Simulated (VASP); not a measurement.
Set up this calculation in VASP 6.6.1, as the native input.

* Task: single point
* Functional: PBE
* Potentials or basis: VASP PAW PBE potentials, release 64 (W_sv, C)
* Cutoff: 600 eV
* k mesh: 6 × 6 × 2
* Occupations: gaussian, width 0.1 eV
* Spin: no spin polarisation
* Dipole correction: no
* Further INCAR settings: ALGO = Normal; EDIFF = 1e-06; NBANDS = 23

The structure of WC4 lies in POSCAR:

```
WC4
1.0
    2.5041891783      0.0000000000      0.0000000000
   -1.2520945891      2.1686914443      0.0000000000
    0.0000000000      0.0000000000     12.9285523463
W C
1 4
Direct
    0.0000000000      0.0000000000      0.0000000000
    0.6666666667      0.3333333333      0.3561527783
    0.3333333333      0.6666666667      0.3561527783
    0.3333333333      0.6666666667      0.6438472217
    0.6666666667      0.3333333333      0.6438472217
```

These files were run (other wordings do the same):

INCAR

```
SYSTEM = WC4
PREC = Accurate ; ENCUT = 600
EDIFF = 1E-6 ; ISMEAR = 0
SIGMA = 0.1 ; LREAL = .False.
LASPH = .True. ; NELM = 120
ALGO = Normal ; ISIF = 2
LWAVE = .False. ; LCHARG = .False.
GGA = PE ; NBANDS = 23
GGA_COMPAT = .False.
```

KPOINTS

```
Automatic mesh
0
Gamma
  6 6 2
  0 0 0
```

Potentials or basis: VASP PAW PBE potentials, release 64 (W_sv, C).

Run with:

```bash
$ cat potpaw_PBE.64/W_sv/POTCAR potpaw_PBE.64/C/POTCAR > POTCAR
$ mpirun -np 1 vasp_std > vasp.out
```

Results of the run:

The pressure is 0.5 GPa. The band gap on the k mesh is zero (bands 15 and 16 overlap by 2.18 eV).

Caveat: the k points lie up to 0.48 Å⁻¹ apart, too coarse for converged energies and pressures of a metal; spin-orbit coupling is left out, which moves the levels of the heavy elements.

It took 30 s on 1 thread of Intel Xeon 8481C, on a shared host, peak memory 0.2 GiB.
